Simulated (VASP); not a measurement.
A run of VASP 6.6.1 is set up as follows.

Contents of INCAR:

```
SYSTEM = TaN
  PREC = Accurate
  ENCUT = 600
  EDIFF = 1E-6
  ISMEAR = 0
  SIGMA = 0.1
  LREAL = .False.
  LASPH = .True.
  NELM = 120
  ALGO = Normal
  ISIF = 2
  LWAVE = .False.
  LCHARG = .False.
  GGA = PE
  IVDW = 12
  NBANDS = 15
  GGA_COMPAT = .False.
```

File KPOINTS:

```
regular mesh
0
Gamma
  16 16 16
  0 0 0
```

POSCAR

```
TaN
1.0
    0.0000000000      2.1921251055      2.1921251055
    2.1921251055      0.0000000000      2.1921251055
    2.1921251055      2.1921251055      0.0000000000
Ta N
1 1
Direct
    0.0000000000      0.0000000000      0.0000000000
    0.5000000000      0.5000000000      0.5000000000
```

Potentials or basis: VASP PAW PBE potentials, release 64 (Ta_pv, N).

Command:

```bash
$ cat potpaw_PBE.64/Ta_pv/POTCAR potpaw_PBE.64/N/POTCAR > POTCAR
$ mpirun -np 1 vasp_std > vasp.out
```

(1) Predict the pressure.

(2) What does it give for the band gap on the k mesh?

(3) Estimate the dispersion energy per atom.

Answers

(1) 1.0 GPa.

(2) zero (bands 8 and 9 overlap by 4.06 eV).

(3) -0.477 eV.

Caveat: spin-orbit coupling is left out, which moves the levels of the heavy elements.

Run time: the PBE+D3(BJ) single point behind this (2 atoms in its input) needed 69 s of wall time on one MPI rank of Intel Xeon 8481C. The host was shared with other jobs, which can slow a run.
